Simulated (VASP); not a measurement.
# VAgSe6N2 (C2) in VASP: single point with r2SCAN

Aim: the single point of VAgSe6N2 with r2SCAN.

Program: VASP 6.6.1. These are calculated values, not measurements. Logs are shortened: lines on timing, memory, paths and dates and some standing lists are left out, and cuts for length are marked.

## (1) The cell of the first run

Symmetry: C2, No. 5, monoclinic system. The conventional cell has a = 6.148 Å, b = 10.686 Å, c = 6.770 Å, α = 90.00°, β = 106.82°, γ = 90.00°. V (site symmetry 2) has 6 Se at 2.50 to 2.51 Å within 3.3 Å. Within 2.9 Å of Se (site symmetry 1) lie 1 N at 2.09 Å and 1 V at 2.51 Å and 1 Ag at 2.81 Å. Within 2.9 Å of Se (site symmetry 1) lie 1 N at 2.13 Å and 1 V at 2.50 Å and 1 Ag at 2.81 Å. Se (site symmetry 1) has 1 N at 2.18 Å and 1 V at 2.51 Å and 1 Ag at 2.74 Å within 2.9 Å. Within 3.8 Å of Ag (site symmetry 2) lie 6 Se at 2.74 to 2.81 Å and 3 V at 3.51 to 3.64 Å and 6 N at 3.70 to 3.72 Å. N (site symmetry 1) has 3 Se at 2.09 to 2.18 Å and 1 N at 2.13 Å within 2.8 Å.

## (2) Single point, r2SCAN

Contents of POSCAR:

```
VAgSe6N2
1.0
    6.1479190000      0.0000000000      0.0000000000
    3.0739590000     -5.3431490000      0.0000000000
    1.9591420000      0.0000000000     -6.4808230000
V Se Ag N
1 6 1 2
Direct
    0.3270000000      0.3460000000      0.0000000000
    0.3872000000      0.6594000000      0.7402000000
    0.9534000000      0.6594000000      0.2598000000
    0.7231000000      0.0476000000      0.7484000000
    0.2293000000      0.0476000000      0.2516000000
    0.5641000000      0.3214000000      0.2547000000
    0.1145000000      0.3214000000      0.7453000000
    0.6680000000      0.6640000000      0.0000000000
    0.0511000000      0.0000000000      0.8354000000
    0.9489000000      0.0000000000      0.1646000000
```

Contents of INCAR.step1:

```
ALGO = Normal
EDIFF = 1E-4
ENCUT = 520
GGA = PE
ISMEAR = -1
LASPH = T
LCHARG = F
LREAL = F
LWAVE = T
NBANDS = 46
NELM = 60
PREC = Accurate
SIGMA = 0.1
```

Contents of INCAR.step2:

```
ALGO = Normal
EDIFF = 1E-7
ENCUT = 520
ISIF = 2
ISMEAR = -1
ISTART = 1
LASPH = T
LCHARG = F
LMIXTAU = T
LREAL = F
LWAVE = F
METAGGA = R2SCAN
NBANDS = 46
NELM = 60
PREC = Accurate
SIGMA = 0.1
```

Contents of KPOINTS:

```
k-points
0
Gamma
  5 5 4
```

Potentials or basis: VASP PAW PBE potentials, release 64 (V_sv, Se, Ag, N).

On the command line:

```
$ cat potpaw_PBE.64/V_sv/POTCAR potpaw_PBE.64/Se/POTCAR potpaw_PBE.64/Ag/POTCAR potpaw_PBE.64/N/POTCAR > POTCAR
$ cp INCAR.step1 INCAR
$ mpirun -np 1 vasp_std > vasp.out
$ cp INCAR.step2 INCAR
$ mpirun -np 1 vasp_std > vasp.out
```

OUTCAR:

```text
EDIFF = 1E-7
   ENCUT = 520
   ISIF = 2
   ISMEAR = -1
   ISTART = 1
   LASPH = T
   LREAL = F
   METAGGA = R2SCAN
   NELM = 60
   PREC = Accurate

 ion  position               nearest neighbor table
   1  0.327  0.346  0.000-   5 2.50   4 2.50   7 2.51   6 2.51   2 2.51   3 2.51
   2  0.387  0.659  0.740-   9 2.09   1 2.51   8 2.81
   3  0.953  0.659  0.260-  10 2.09   1 2.51   8 2.81
   4  0.723  0.048  0.748-   9 2.13   1 2.50   8 2.81
   5  0.229  0.048  0.252-  10 2.13   1 2.50   8 2.81
   6  0.564  0.321  0.255-  10 2.18   1 2.51   8 2.74
   7  0.114  0.321  0.745-   9 2.18   1 2.51   8 2.74
   8  0.668  0.664  0.000-   6 2.74   7 2.74   2 2.81   3 2.81   4 2.81   5 2.81
   9  0.051  0.000  0.835-   2 2.09   4 2.13   7 2.18
  10  0.949  0.000  0.165-   3 2.09   5 2.13   6 2.18

  LATTYP: Found a base centered monoclinic cell.
 ALAT       =     6.1479190000
 B/A-ratio  =     1.7381975917
 C/A-ratio  =     1.1012625512
 COS(beta)  =    -0.2893656043

  Lattice vectors:

 A1 = (  -3.0739600000,  -5.3431490000,   0.0000000000)
 A2 = (  -3.0739590000,   5.3431490000,   0.0000000000)
 A3 = (   1.9591420000,   0.0000000000,  -6.4808230000)

Analysis of symmetry for initial positions (statically):
=====================================================================
 Subroutine PRICEL returns:
 Original cell was already a primitive cell.

 Routine SETGRP: Setting up the symmetry group for a
 base centered monoclinic supercell.

 Subroutine GETGRP returns: Found  2 space group operations
 (whereof  2 operations were pure point group operations)
 out of a pool of  4 trial point group operations.

The static configuration has the point symmetry C_2 .

Analysis of symmetry for dynamics (positions and initial velocities):
=====================================================================
 Subroutine PRICEL returns:
 Original cell was already a primitive cell.

 Routine SETGRP: Setting up the symmetry group for a
 base centered monoclinic supercell.

 Subroutine GETGRP returns: Found  2 space group operations
 (whereof  2 operations were pure point group operations)
 out of a pool of  4 trial point group operations.

The dynamic configuration has the point symmetry C_2 .

 Subroutine INISYM returns: Found  2 space group operations
 (whereof  2 operations are pure point group operations),
 and found     1 'primitive' translations

----------------------------------------------------------------------------------------

                                     Primitive cell

  volume of cell :     212.8902

  direct lattice vectors                    reciprocal lattice vectors
     6.147919000  0.000000000  0.000000000     0.162656665  0.093577761  0.049170839
     3.073959000 -5.343149000  0.000000000     0.000000000 -0.187155552  0.000000000
     1.959142000  0.000000000 -6.480823000     0.000000000  0.000000000 -0.154301390

  length of vectors
     6.147919000  6.164289511  6.770472962     0.193989070  0.187155552  0.154301390

  position of ions in fractional coordinates (direct lattice)
     0.327000000  0.346000000  0.000000000
     0.387200000  0.659400000  0.740200000
     0.953400000  0.659400000  0.259800000
     0.723100000  0.047600000  0.748400000
     0.229300000  0.047600000  0.251600000
     0.564100000  0.321400000  0.254700000
     0.114500000  0.321400000  0.745300000
     0.668000000  0.664000000  0.000000000
     0.051100000  0.000000000  0.835400000
     0.948900000  0.000000000  0.164600000

  ion indices of the primitive-cell ions
   primitive index   ion index
                 1           1
                 2           2
                 3           3
                 4           4
                 5           5
                 6           6
                 7           7
                 8           8
                 9           9
                10          10

----------------------------------------------------------------------------------------

 KPOINTS: k-points

Automatic generation of k-mesh.
 Grid dimensions read from file:
 generate k-points for:    5    5    4

 Generating k-lattice:

  Cartesian coordinates                     Fractional coordinates (reciprocal lattice)
     0.032531333  0.018715552  0.009834168     0.200000000  0.000000000  0.000000000
     0.000000000 -0.037431110  0.000000000     0.000000000  0.200000000  0.000000000
     0.000000000  0.000000000 -0.038575348     0.000000000  0.000000000  0.250000000

  Length of vectors
     0.038797814  0.037431110  0.038575348

  Shift w.r.t. Gamma in fractional coordinates (k-lattice)
     0.000000000  0.000000000  0.000000000

 Subroutine IBZKPT returns following result:
 ===========================================

 Found     33 irreducible k-points:

 Following reciprocal coordinates:
            Coordinates               Weight
  0.000000  0.000000  0.000000      1.000000
  0.200000 -0.000000 -0.000000      4.000000
  0.400000 -0.000000  0.000000      4.000000
  0.000000  0.200000  0.000000      2.000000
  0.400000  0.200000  0.000000      2.000000
 -0.400000  0.200000  0.000000      4.000000
[... 16 lines left out ...]
  0.400000 -0.400000  0.250000      4.000000
 -0.400000 -0.200000  0.250000      2.000000
 [... further k-points ...]
   k-points           NKPTS =     33   k-points in BZ     NKDIM =     33   number of bands    NBANDS=     46
   number of dos      NEDOS =    301   number of ions     NIONS =     10
   total plane-waves  NPLWV = 115200
   dimension x,y,z NGX =    48 NGY =   48 NGZ =   50
   dimension x,y,z NGXF=    96 NGYF=   96 NGZF=  100
   ions per type =               1   6   1   2
   NGX,Y,Z   is equivalent  to a cutoff of  12.98, 12.95, 12.28 a.u.
   NGXF,Y,Z  is equivalent  to a cutoff of  25.96, 25.89, 24.55 a.u.
 SYSTEM =  unknown system
   PREC   = accura    normal or accurate (medium, high low for compatibility)
   ISTART =      1    job   : 0-new  1-cont  2-samecut
   ICHARG =      0    charge: 1-file 2-atom 10-const
   ISPIN  =      1    spin polarized calculation?
   LNONCOLLINEAR =      F non collinear calculations
   LSORBIT =      F    spin-orbit coupling
   LASPH  =      T    aspherical Exc in radial PAW
   ENCUT  =  520.0 eV  38.22 Ry    6.18 a.u.  11.43 11.46 12.59*2*pi/ulx,y,z
   NELM   =     60;   NELMIN=  2; NELMDL=  0     # of ELM steps
   EDIFF  = 0.1E-06   stopping-criterion for ELM
   LREAL  =      F    real-space projection
   EDIFFG = 0.1E-05   stopping-criterion for IOM
   NSW    =      0    number of steps for IOM
   IBRION =     -1    ionic relax: 0-MD 1-quasi-New 2-CG
   NFREE  =      0    steps in history (QN), initial steepest desc. (CG)
   ISIF   =      2    stress and relaxation
   ISYM   =      2    0-nonsym 1-usesym 2-fastsym
   POTIM  = 0.5000    time-step for ionic-motion
   TEBEG  =    0.0;   TEEND  =   0.0 temperature during run
   PSTRESS=    0.0 pullay stress
   NELECT =      70.0000    total number of electrons
   NUPDOWN=      -1.0000    fix difference up-down
   EMIN   =  10.00;   EMAX   =-10.00  energy-range for DOS
   EFERMI =   0.00;   METHOD = LEGACY
   ISMEAR =    -1;   SIGMA  =   0.10  broadening in eV -4-tet -1-fermi 0-gaus
   EFERMI_NEDOS =   21; number of points for ismear=-14 and -15
   IALGO  =     38    algorithm
   IMIX   =      4    mixing-type and parameters
     AMIX     =   0.40;   BMIX     =  1.00
     AMIX_MAG =   1.60;   BMIX_MAG =  1.00
  volume/ion in A,a.u.               =      21.29       143.67
  Fermi-wavevector in a.u.,A,eV,Ry     =   1.129941  2.135278 17.371456  1.276766
  Thomas-Fermi vector in A             =   2.266636
   LORBIT       =      0    0 simple, 1 ext, 2 COOP (PROOUT), +10 PAW based schemes
   METAGGA = R2SCAN    functional components
   LHFCALC =     F    Hartree Fock is set to
   AEXX    =    0.0000 exact exchange contribution
   IVDW    =     0    specifies the selected vdW correction
   LEPSILON=     F    determine dielectric tensor
   LRPA    =     F    only Hartree local field effects (RPA)
 non-spin polarized calculation
  energy-cutoff  :      520.00
  volume of cell :      212.89
 maximum number of plane-waves:      5767
 NGX is ok and might be reduce to    48
   NGX = 23   NGY = 23   NGZ = 25

 number of electron      70.0000007 magnetization

 Free energy of the ion-electron system (eV)
  ---------------------------------------------------
  ext. energy  EPLUGINS =         0.00000000
  ---------------------------------------------------
  free energy    TOTEN  =      -135.65955322 eV

  energy without entropy =     -135.39909494  energy(sigma->0) =     -135.52932408

 E-fermi :   3.6518     XC(G=0): -10.1231

 val. band max:        3.6470546591   @ k =  -0.2000   0.2000   0.2500
 cond. band min:       3.6547553449   @ k =  -0.4000   0.2000   0.5000
 fundamental gap:      0.0077006857
 Fermi energy:         3.6517565436

 k-point     1 :       0.0000    0.0000    0.0000
  band No.  band energies     occupation
      1     -63.9893      2.00000
      2     -36.7438      2.00000
      3     -36.6795      2.00000
      4     -36.6627      2.00000
      5     -13.9750      2.00000
      6     -12.8401      2.00000
[... 38 lines left out ...]
     45       6.3389      0.00000
     46       6.4176      0.00000

 k-point     2 :       0.2000   -0.0000   -0.0000
  band No.  band energies     occupation
      1     -63.9893      2.00000
      2     -36.7438      2.00000
      3     -36.6795      2.00000
      4     -36.6627      2.00000
      5     -13.9311      2.00000
      6     -12.8133      2.00000
[... 38 lines left out ...]
     45       6.4631      0.00000
     46       6.6064      0.00000

 k-point     3 :       0.4000   -0.0000    0.0000
  band No.  band energies     occupation
      1     -63.9893      2.00000
      2     -36.7438      2.00000
      3     -36.6796      2.00000
      4     -36.6627      2.00000
      5     -13.8552      2.00000
      6     -12.7676      2.00000
[... 1018 lines left out ...]
     45       6.8446      0.00000
     46       7.0070      0.00000

 k-point    24 :      -0.4000   -0.2000    0.2500
  band No.  band energies     occupation
      1     -63.9893      2.00000
      2     -36.7438      2.00000
      3     -36.6796      2.00000
      4     -36.6627      2.00000
      5     -13.8407      2.00000
      6     -12.8293      2.00000
[... 38 lines left out ...]
     45       6.6641      0.00000
     46       6.9149      0.00000

 [... further k-points ...]

------------------------ aborting loop because EDIFF is reached ----------------------------------------

  FORCE on cell =-STRESS in cart. coord.  units (eV):
  Direction    XX          YY          ZZ          XY          YZ          ZX
  --------------------------------------------------------------------------------------
  -------------------------------------------------------------------------------------
  Total      -10.8841271    -10.1862963     -4.4814588     -0.0000010      0.0000000      0.0508416
  in kB      -81.9122023    -76.6604396    -33.7267433     -0.0000072      0.0000000      0.3826258
  external PRESSURE =     -64.0997950 kB  Pullay stress =       0.0000000 kB

 VOLUME and BASIS-vectors are now :
 -----------------------------------------------------------------------------
  energy-cutoff  :      520.00
  volume of cell :      212.89
      direct lattice vectors                 reciprocal lattice vectors
     6.147919000  0.000000000  0.000000000     0.162656665  0.093577761  0.049170839
     3.073959000 -5.343149000  0.000000000     0.000000000 -0.187155552  0.000000000
     1.959142000  0.000000000 -6.480823000     0.000000000  0.000000000 -0.154301390

 POSITION                                       TOTAL-FORCE (eV/Angst)
 -----------------------------------------------------------------------------------
      3.07396     -1.84873      0.00000         0.000000      0.006263      0.000000
      5.85760     -3.52327     -4.79711        -0.889715     -0.954081     -0.609343
      8.39738     -3.52327     -1.68372         0.889715     -0.954081      0.609343
      6.05810     -0.25433     -4.85025         1.282906     -0.138940     -0.557831
      2.04896     -0.25433     -1.63058        -1.282906     -0.138940      0.557831
      4.95500     -1.71729     -1.65067         0.268456      1.254052      0.553474
      3.15206     -1.71729     -4.83016        -0.268455      1.254052     -0.553474
      6.14792     -3.54785      0.00000        -0.000000     -0.044594      0.000000
      1.95083      0.00000     -5.41408        -0.049620     -0.141865      0.133841
      6.15624      0.00000     -1.06674         0.049620     -0.141865     -0.133841
 -----------------------------------------------------------------------------------
    total drift:                               -0.000001     -0.004410      0.000004

  FREE ENERGIE OF THE ION-ELECTRON SYSTEM (eV)
  ---------------------------------------------------
  free  energy   TOTEN  =      -135.6595532183 eV

  energy  without entropy=     -135.3990949413  energy(sigma->0) =     -135.52932408
```

It took 20 min on 1 thread of Intel Xeon Platinum 8488C (Sapphire Rapids), shared host; peak memory 0.57 GiB.

Results:

| Quantity | Value |
| --- | --- |
| Free energy | -135.6596 eV |
| Pressure | -6.4 GPa |
| Largest force | 1.440 eV/Å |
| Band gap on the k mesh | zero (bands 35 and 36 overlap by 0.32 eV) |

Forces in eV/Å, atoms in the order of the input:
```
V    0.000  0.006  0.000
Se  -0.890 -0.954 -0.609
Se   0.890 -0.954  0.609
Se   1.283 -0.139 -0.558
Se  -1.283 -0.139  0.558
Se   0.268  1.254  0.553
Se  -0.268  1.254 -0.553
Ag   0.000 -0.045  0.000
N   -0.050 -0.142  0.134
N    0.050 -0.142 -0.134
```

Levels at points of the mesh, in eV from the Fermi level:
```csv
k point,band 32,band 33,band 34,band 35,band 36,band 37,band 38,band 39
"(0.00, 0.00, 0.00)",-1.50,-0.62,-0.39,-0.31,0.26,0.36,0.49,1.04
"(0.00, 0.00, 0.50)",-1.56,-0.77,-0.35,-0.31,-0.25,0.31,0.47,1.29
```

Caveat: the cell stands under tension; the PAW data sets were made with another functional, which shifts forces and pressure a little; the run has no spin polarisation. With open d or f shells a metallic result of r2SCAN can be an artefact of self-interaction; +U or a hybrid may open a gap.
